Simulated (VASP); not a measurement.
A run of VASP 6.6.1:

INCAR

```
PREC = Accurate
ENCUT = 400
EDIFF = 1E-6
ISMEAR = 0
SIGMA = 0.02
LREAL = False
LASPH = True
NELM = 120
ALGO = Normal
ISIF = 2
LWAVE = False
LCHARG = False
LDIPOL = True
IDIPOL = 3
DIPOL = 0.5 0.5 0.500
GGA = PE
IVDW = 12
NBANDS = 16
GGA_COMPAT = False
NELMDL = -8
```

The input KPOINTS:

```
Automatic mesh
0
Gamma
  9 9 1
```

File POSCAR:

```
CdTe
1.0
    4.8700000000      0.0000000000      0.0000000000
   -2.4350000000      4.2175437164      0.0000000000
    0.0000000000      0.0000000000     28.0000000000
Cd Te
1 1
Direct
    0.3333333333      0.6666666667      0.5101964286
    0.6666666667      0.3333333333      0.4898035714
```

Potentials or basis: VASP PAW PBE potentials, release 64 (Cd, Te).

Run with:

```sh
$ cat potpaw_PBE.64/Cd/POTCAR potpaw_PBE.64/Te/POTCAR > POTCAR
$ mpirun -np 1 vasp_std > vasp.out
```

Hardware: 1 thread of Intel Xeon 8481C (shared host).

Task: How long does it take, and how much memory?

Result: Run time: 2.7 min on 1 thread of Intel Xeon 8481C, with other jobs on the host, peak memory 0.47 GiB. Counts: scf iterations 23, k points 12.
